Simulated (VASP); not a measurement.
# Re in VASP: single point with LDA

Aim: the single point of Re with LDA.

All numbers are computed with VASP 6.6.1; they aren't measurements. Logs are shortened: lines on timing, memory, paths and dates and some standing lists are left out, and cuts for length are marked.

### 1 The cell of the first run

The typed cell holds 2 atoms: a = 2.738 Å, b = 2.738 Å, c = 5.196 Å, α = 105.29°, β = 105.29°, γ = 119.98°.

### 2 Single point, LDA

INCAR

```
ALGO     = Normal         # electronic algorithm
EDIFF    = 1E-6           # SCF threshold, eV
ENCUT    = 520            # plane-wave cutoff, eV
ISIF     = 2              # what is computed and relaxed
ISMEAR   = -1             # smearing method
LASPH    = True           # aspherical terms in the spheres
LCHARG   = False          # write CHGCAR
LREAL    = False          # projectors in reciprocal space
LWAVE    = False          # write WAVECAR
NBANDS   = 14             # bands
NELM     = 60             # most SCF steps
PREC     = Accurate       # precision mode
SIGMA    = 0.1            # smearing width, eV
```

KPOINTS

```
k-points
0
Gamma
  24 24 12
```

POSCAR

```
Re
1.0
   -1.8408856412      1.5122729733      1.3496421506
    1.5122729733     -1.8408856412      1.3496421506
    3.4050409120      3.4050409120     -1.9514968537
Re
2
Direct
    0.9582650556      0.0417349444      0.0000000000
    0.7917349444      0.2082650556      0.5000000000
```

Potentials or basis: VASP PAW LDA potentials, release 64 (Re).

On the command line:

```console
cat potpaw_LDA.64/Re/POTCAR > POTCAR
mpirun -np 1 vasp_std > vasp.out
```

OUTCAR:

```text
EDIFF = 1E-6
   ENCUT = 520
   ISIF = 2
   ISMEAR = -1
   LASPH = True
   LREAL = False
   NELM = 60
   PREC = Accurate

 ion  position               nearest neighbor table
   1  0.958  0.042  0.000-   2 2.71   2 2.71   2 2.72   2 2.72   2 2.72   2 2.72
   2  0.792  0.208  0.500-   1 2.71   1 2.71   1 2.72   1 2.72   1 2.72   1 2.72

  Warning from LATTYP: Got some problem with cell dimensions!
  Tried to take original basis but could not verify dimensions!
  LATTYP: Found a base centered monoclinic cell.
 ALAT       =     2.7389976834
 B/A-ratio  =     1.7313203360
 C/A-ratio  =     1.6117291275
 COS(beta)  =    -0.0002824882

  Lattice vectors:

 A1 = (  -1.8408856412,   1.5122729733,   1.3496421506)
 A2 = (   1.5122729733,  -1.8408856412,   1.3496421506)
 A3 = (   3.0764282441,   3.0764282441,   0.7477874475)

Analysis of symmetry for initial positions (statically):
=====================================================================
 Subroutine PRICEL returns:
 Original cell was already a primitive cell.

 Routine SETGRP: Setting up the symmetry group for a
 base centered monoclinic supercell.

 Subroutine GETGRP returns: Found  4 space group operations
 (whereof  2 operations were pure point group operations)
 out of a pool of  4 trial point group operations.

The static configuration has the point symmetry C_2 .
 The point group associated with its full space group is C_2h.

Analysis of symmetry for dynamics (positions and initial velocities):
=====================================================================
 Subroutine PRICEL returns:
 Original cell was already a primitive cell.

 Routine SETGRP: Setting up the symmetry group for a
 base centered monoclinic supercell.

 Subroutine GETGRP returns: Found  4 space group operations
 (whereof  2 operations were pure point group operations)
 out of a pool of  4 trial point group operations.

The dynamic configuration has the point symmetry C_2 .
 The point group associated with its full space group is C_2h.

 Subroutine INISYM returns: Found  4 space group operations
 (whereof  2 operations are pure point group operations),
 and found     1 'primitive' translations

----------------------------------------------------------------------------------------

                                     Primitive cell

  volume of cell :      28.6691

  direct lattice vectors                    reciprocal lattice vectors
    -1.840885641  1.512272973  1.349642151    -0.034989004  0.263237270  0.398255668
     1.512272973 -1.840885641  1.349642151     0.263237270 -0.034989004  0.398255668
     3.405040912  3.405040912 -1.951496854     0.157854971  0.157854971  0.038434739

  length of vectors
     2.738131375  2.738131375  5.195858658     0.478670730  0.478670730  0.226525083

  position of ions in fractional coordinates (direct lattice)
     0.958265056  0.041734944  0.000000000
     0.791734944  0.208265056  0.500000000

  ion indices of the primitive-cell ions
   primitive index   ion index
                 1           1
                 2           2

----------------------------------------------------------------------------------------

 KPOINTS: k-points

Automatic generation of k-mesh.
 Grid dimensions read from file:
 generate k-points for:   24   24   12

 Generating k-lattice:

  Cartesian coordinates                     Fractional coordinates (reciprocal lattice)
    -0.001457875  0.010968220  0.016593986     0.041666667  0.000000000  0.000000000
     0.010968220 -0.001457875  0.016593986     0.000000000  0.041666667  0.000000000
     0.013154581  0.013154581  0.003202895     0.000000000  0.000000000  0.083333333

  Length of vectors
     0.019944614  0.019944614  0.018877090

  Shift w.r.t. Gamma in fractional coordinates (k-lattice)
     0.000000000  0.000000000  0.000000000

 Subroutine IBZKPT returns following result:
 ===========================================

 Found   1814 irreducible k-points:

 Following reciprocal coordinates:
            Coordinates               Weight
  0.000000  0.000000  0.000000      1.000000
  0.041667  0.000000  0.000000      4.000000
  0.083333  0.000000  0.000000      4.000000
  0.125000  0.000000  0.000000      4.000000
  0.166667  0.000000  0.000000      4.000000
  0.208333  0.000000  0.000000      4.000000
[... 16 lines left out ...]
  0.416667  0.041667 -0.000000      4.000000
  0.458333  0.041667  0.000000      4.000000
 [... further k-points ...]
   k-points           NKPTS =   1814   k-points in BZ     NKDIM =   1814   number of bands    NBANDS=     14
   number of dos      NEDOS =    301   number of ions     NIONS =      2
   total plane-waves  NPLWV =  16000
   dimension x,y,z NGX =    20 NGY =   20 NGZ =   40
   dimension x,y,z NGXF=    40 NGYF=   40 NGZF=   80
   ions per type =               2
   NGX,Y,Z   is equivalent  to a cutoff of  12.14, 12.14, 12.80 a.u.
   NGXF,Y,Z  is equivalent  to a cutoff of  24.29, 24.29, 25.60 a.u.
 SYSTEM =  unknown system
   PREC   = accura    normal or accurate (medium, high low for compatibility)
   ISTART =      0    job   : 0-new  1-cont  2-samecut
   ICHARG =      2    charge: 1-file 2-atom 10-const
   ISPIN  =      1    spin polarized calculation?
   LNONCOLLINEAR =      F non collinear calculations
   LSORBIT =      F    spin-orbit coupling
   LASPH  =      T    aspherical Exc in radial PAW
   ENCUT  =  520.0 eV  38.22 Ry    6.18 a.u.   5.09  5.09  9.66*2*pi/ulx,y,z
   NELM   =     60;   NELMIN=  2; NELMDL= -5     # of ELM steps
   EDIFF  = 0.1E-05   stopping-criterion for ELM
   LREAL  =      F    real-space projection
   EDIFFG = 0.1E-04   stopping-criterion for IOM
   NSW    =      0    number of steps for IOM
   IBRION =     -1    ionic relax: 0-MD 1-quasi-New 2-CG
   NFREE  =      0    steps in history (QN), initial steepest desc. (CG)
   ISIF   =      2    stress and relaxation
   ISYM   =      2    0-nonsym 1-usesym 2-fastsym
   POTIM  = 0.5000    time-step for ionic-motion
   TEBEG  =    0.0;   TEEND  =   0.0 temperature during run
   PSTRESS=    0.0 pullay stress
   NELECT =      14.0000    total number of electrons
   NUPDOWN=      -1.0000    fix difference up-down
   EMIN   =  10.00;   EMAX   =-10.00  energy-range for DOS
   EFERMI =   0.00;   METHOD = LEGACY
   ISMEAR =    -1;   SIGMA  =   0.10  broadening in eV -4-tet -1-fermi 0-gaus
   EFERMI_NEDOS =   21; number of points for ismear=-14 and -15
   IALGO  =     38    algorithm
   IMIX   =      4    mixing-type and parameters
     AMIX     =   0.40;   BMIX     =  1.00
     AMIX_MAG =   1.60;   BMIX_MAG =  1.00
  volume/ion in A,a.u.               =      14.33        96.73
  Fermi-wavevector in a.u.,A,eV,Ry     =   1.289177  2.436192 22.612589  1.661978
  Thomas-Fermi vector in A             =   2.421086
   LORBIT       =      0    0 simple, 1 ext, 2 COOP (PROOUT), +10 PAW based schemes
   GGA     = CA    functional components
   LHFCALC =     F    Hartree Fock is set to
   AEXX    =    0.0000 exact exchange contribution
   IVDW    =     0    specifies the selected vdW correction
   LEPSILON=     F    determine dielectric tensor
   LRPA    =     F    only Hartree local field effects (RPA)
 non-spin polarized calculation
  energy-cutoff  :      520.00
  volume of cell :       28.67
 maximum number of plane-waves:       788
   NGX = 11   NGY = 11   NGZ = 19

 number of electron      14.0000001 magnetization

 Free energy of the ion-electron system (eV)
  ---------------------------------------------------
  ext. energy  EPLUGINS =         0.00000000
  ---------------------------------------------------
  free energy    TOTEN  =       -27.55495582 eV

  energy without entropy =      -27.50217943  energy(sigma->0) =      -27.52856762

 E-fermi :   8.1836     XC(G=0): -13.9828

 val. band max:        8.1834645791   @ k =  -0.0417   0.2500   0.4167
 cond. band min:       8.1836626425   @ k =   0.4583   0.4583   0.2500
 fundamental gap:      0.0001980634
 Fermi energy:         8.1836458087

 k-point     1 :       0.0000    0.0000    0.0000
  band No.  band energies     occupation
      1      -1.7918      2.00000
      2       1.3800      2.00000
      3       6.4971      2.00000
      4       6.5082      2.00000
      5       6.5319      2.00000
      6       7.3762      1.99938
      7       7.3838      1.99933
      8       8.3243      0.39348
      9       8.3318      0.37049
     10       9.0044      0.00054
     11      11.6483      0.00000
     12      11.6513      0.00000
     13      18.5833      0.00000
     14      22.4169      0.00000

 k-point     2 :       0.0417    0.0000    0.0000
  band No.  band energies     occupation
      1      -1.6963      2.00000
      2       1.4523      2.00000
      3       6.2271      2.00000
      4       6.5595      2.00000
      5       6.7499      2.00000
      6       7.3038      1.99970
      7       7.4312      1.99892
      8       8.2497      0.68146
      9       8.3053      0.45696
     10       8.6870      0.01295
     11      11.6935      0.00000
     12      12.0238      0.00000
     13      18.6780      0.00000
     14      22.5223      0.00000

 k-point     3 :       0.0833    0.0000    0.0000
  band No.  band energies     occupation
      1      -1.4155      2.00000
      2       1.6639      2.00000
      3       5.9119      2.00000
      4       6.7116      2.00000
      5       6.8616      2.00000
      6       7.0103      1.99998
      7       7.5701      1.99568
      8       7.8478      1.93275
      9       8.2628      0.62366
     10       8.4278      0.16011
     11      11.8049      0.00000
     12      12.7504      0.00000
     13      18.9514      0.00000
     14      22.8480      0.00000

 k-point     4 :       0.1250    0.0000    0.0000
  band No.  band energies     occupation
      1      -0.9673      2.00000
      2       1.9943      2.00000
      3       5.5985      2.00000
      4       6.3388      2.00000
      5       6.7380      2.00000
      6       6.9223      1.99999
      7       7.5538      1.99633
      8       7.7682      1.96910
      9       8.3000      0.47606
     10       8.4780      0.10013
     11      11.9313      0.00000
     12      13.4428      0.00000
     13      19.3660      0.00000
     14      23.3919      0.00000

 k-point     5 :       0.1667    0.0000    0.0000
  band No.  band energies     occupation
      1      -0.3864      2.00000
      2       2.3987      2.00000
      3       5.3366      2.00000
      4       5.5160      2.00000
      5       6.4175      2.00000
      6       7.1042      1.99996
      7       7.4270      1.99897
      8       8.0141      1.68986
      9       8.5337      0.05858
     10       8.7203      0.00929
     11      12.0185      0.00000
[... 276 lines left out ...]
 k-point    22 :       0.3750    0.0417    0.0000
  band No.  band energies     occupation
      1       1.6794      2.00000
      2       2.2071      2.00000
      3       3.8711      2.00000
      4       4.3783      2.00000
      5       7.4561      1.99862
      6       8.0957      1.41326
      7       8.5439      0.05305
      8       9.2604      0.00004
      9      11.6420      0.00000
     10      12.1338      0.00000
     11      12.2939      0.00000
     12      13.3190      0.00000
     13      19.8965      0.00000
     14      21.1923      0.00000

 k-point    23 :       0.4167    0.0417   -0.0000
  band No.  band energies     occupation
      1       1.6960      2.00000
      2       1.9591      2.00000
      3       3.8998      2.00000
      4       4.1533      2.00000
      5       7.8628      1.92233
      6       8.5583      0.04611
      7       8.8044      0.00402
      8       9.3432      0.00002
      9      12.1012      0.00000
     10      12.3446      0.00000
     11      12.8705      0.00000
     12      13.3639      0.00000
     13      19.3777      0.00000
     14      19.8191      0.00000

 k-point    24 :       0.4583    0.0417    0.0000
  band No.  band energies     occupation
      1       1.7692      2.00000
      2       1.7695      2.00000
      3       3.9711      2.00000
      4       3.9725      2.00000
      5       8.2628      0.62380
      6       8.2640      0.61839
      7       9.3454      0.00002
      8       9.3480      0.00002
      9      12.3625      0.00000
     10      12.3642      0.00000
     11      13.4478      0.00000
     12      13.4491      0.00000
     13      18.9680      0.00000
     14      18.9716      0.00000

 [... further k-points ...]

------------------------ aborting loop because EDIFF is reached ----------------------------------------

  FORCE on cell =-STRESS in cart. coord.  units (eV):
  Direction    XX          YY          ZZ          XY          YZ          ZX
  --------------------------------------------------------------------------------------
  -------------------------------------------------------------------------------------
  Total        0.2857267      0.2857267      0.3002675     -0.0349003      0.0005550      0.0005550
  in kB       15.9678694     15.9678694     16.7804811     -1.9504049      0.0310138      0.0310135
  external PRESSURE =      16.2387400 kB  Pullay stress =       0.0000000 kB

 VOLUME and BASIS-vectors are now :
 -----------------------------------------------------------------------------
  energy-cutoff  :      520.00
  volume of cell :       28.67
      direct lattice vectors                 reciprocal lattice vectors
    -1.840885641  1.512272973  1.349642151    -0.034989004  0.263237270  0.398255668
     1.512272973 -1.840885641  1.349642151     0.263237270 -0.034989004  0.398255668
     3.405040912  3.405040912 -1.951496854     0.157854971  0.157854971  0.038434739

 POSITION                                       TOTAL-FORCE (eV/Angst)
 -----------------------------------------------------------------------------------
     -1.70094      1.37233      1.34964        -0.001942      0.001942     -0.000000
      0.55998      2.51645      0.37389         0.001942     -0.001942      0.000000
 -----------------------------------------------------------------------------------
    total drift:                               -0.000000      0.000000      0.000000

  FREE ENERGIE OF THE ION-ELECTRON SYSTEM (eV)
  ---------------------------------------------------
  free  energy   TOTEN  =       -27.5549558192 eV

  energy  without entropy=      -27.5021794287  energy(sigma->0) =      -27.52856762
```

Wall time 12 min (1 thread of Intel Xeon 8481C, shared host); peak memory 0.69 GiB.

Results:

```yaml
Free_energy: -27.5550 eV
Pressure: 1.6 GPa
Band_gap_on_the_k_mesh: zero (bands 7 and 8 overlap by 3.63 eV)
```

Forces on the atoms (eV/Å):
```
Re  -0.002  0.002  0.000
Re   0.002 -0.002  0.000
```

Caveat: spin-orbit coupling is left out, which moves the levels of the heavy elements.
